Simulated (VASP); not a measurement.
Set up this calculation in VASP 6.6.1, as the native input.

| Property | Result |
| --- | --- |
| Task | single point |
| Functional | PBE |
| Potentials or basis | VASP PAW PBE potentials, release 64 (O, Sc_sv, Si) |
| Cutoff | 520 eV |
| k mesh | 3 × 3 × 3 |
| Occupations | gaussian, width 0.1 eV |
| Spin | no spin polarisation |
| Dipole correction | no |
| Further INCAR settings | ALGO = Normal; EDIFF = 1e-06; NBANDS = 47 |

The structure of Sc2Si2O7 lies in POSCAR:

```
Sc2Si2O7
1.0
    4.7908410000     -0.5715690000      0.0952330000
    0.2357630000      5.8105520000      1.0766200000
    1.0011870000      0.1783360000      5.6164560000
O Sc Si
7 2 2
Direct
    0.6506697631      0.7722980103      0.1658774292
    0.1711649861     -0.0532732461      0.9316098064
    0.3017890158      0.7875380399      0.3316857681
    0.6036522373      0.2358659185      1.1124042317
    1.0822529295      0.5349585552      0.0505378707
    0.6888540943      0.7817380429      0.6201445442
    1.0654370246      0.1743686660      0.5391259974
    0.4889269670      0.4570166691      0.3995008119
    0.0604845998      0.1230569841      0.1768017518
    0.3591293512      0.7216397833      0.9573710203
    0.7137517854      0.2216113967      0.7130015822
```

These files were run (other wordings do the same):

INCAR

```
SYSTEM = Sc2Si2O7
PREC = Accurate
ENCUT = 520
EDIFF = 1E-6
ISMEAR = 0
SIGMA = 0.1
LREAL = .FALSE.
LASPH = .TRUE.
NELM = 120
ALGO = Normal
ISIF = 2
LWAVE = .FALSE.
LCHARG = .TRUE.
GGA = PE
LELF = .TRUE.
LVHAR = .TRUE.
NBANDS = 47
GGA_COMPAT = .FALSE.
```

KPOINTS

```
Automatic mesh
0
G
  3 3 3
  0 0 0
```

Potentials or basis: VASP PAW PBE potentials, release 64 (O, Sc_sv, Si).

Run with:

```bash
$ cat potpaw_PBE.64/O/POTCAR potpaw_PBE.64/Sc_sv/POTCAR potpaw_PBE.64/Si/POTCAR > POTCAR
$ mpirun -np 1 vasp_std > vasp.out
```

It gave:

```
Pressure               : -14.1 GPa
Largest force          : 4.244 eV/Å
Band gap on the k mesh : 0.68 eV (least direct gap 0.71 eV)
```

Caveat: the k points lie up to 0.45 Å⁻¹ apart; semilocal functionals underestimate gaps, and a narrow one can read as zero.

Run time: 3 min on 1 thread of Intel Xeon 8481C (shared host), peak memory 0.29 GiB.
